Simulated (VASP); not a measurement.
Input of a VASP 6.6.1 run:

INCAR

```
ALGO = Normal ; EDIFF = 1E-6
ENCUT = 500 ; GGA = PE
GGA_COMPAT = False ; ISIF = 2
ISMEAR = 0 ; LASPH = True
LCHARG = False ; LREAL = False
LWAVE = False ; NBANDS = 16
NELM = 120 ; PREC = Accurate
SIGMA = 0.1
```

File KPOINTS:

```
k-points
0
Gamma
  6 6 6
```

File POSCAR:

```
SbW
1.0
    0.0000000000      2.7742793940      2.7742793940
    2.7742793940      0.0000000000      2.7742793940
    2.7742793940      2.7742793940      0.0000000000
Sb W
1 1
Direct
    0.5000000000      0.5000000000      0.5000000000
    0.0000000000      0.0000000000      0.0000000000
```

Potentials or basis: VASP PAW PBE potentials, release 64 (Sb, W_sv).

Launch:

```sh
$ cat potpaw_PBE.64/Sb/POTCAR potpaw_PBE.64/W_sv/POTCAR > POTCAR
$ mpirun -np 1 vasp_std > vasp.out
```

(1) What does it give for the band gap on the k mesh?

(2) Predict the pressure.

Answers

(1) zero (an odd number of electrons rules out a gap without spin polarisation).

(2) 0.2 GPa.

Caveat: spin-orbit coupling is left out, which moves the levels of the heavy elements; an odd number of electrons without spin polarisation forces a metal; a magnetic or distorted state may lie lower.

Cost: the PBE single point behind this (2 atoms in its input) took 11 s of wall time on one MPI rank of Intel Xeon (Emerald Rapids). The host was shared, so the time is rough.
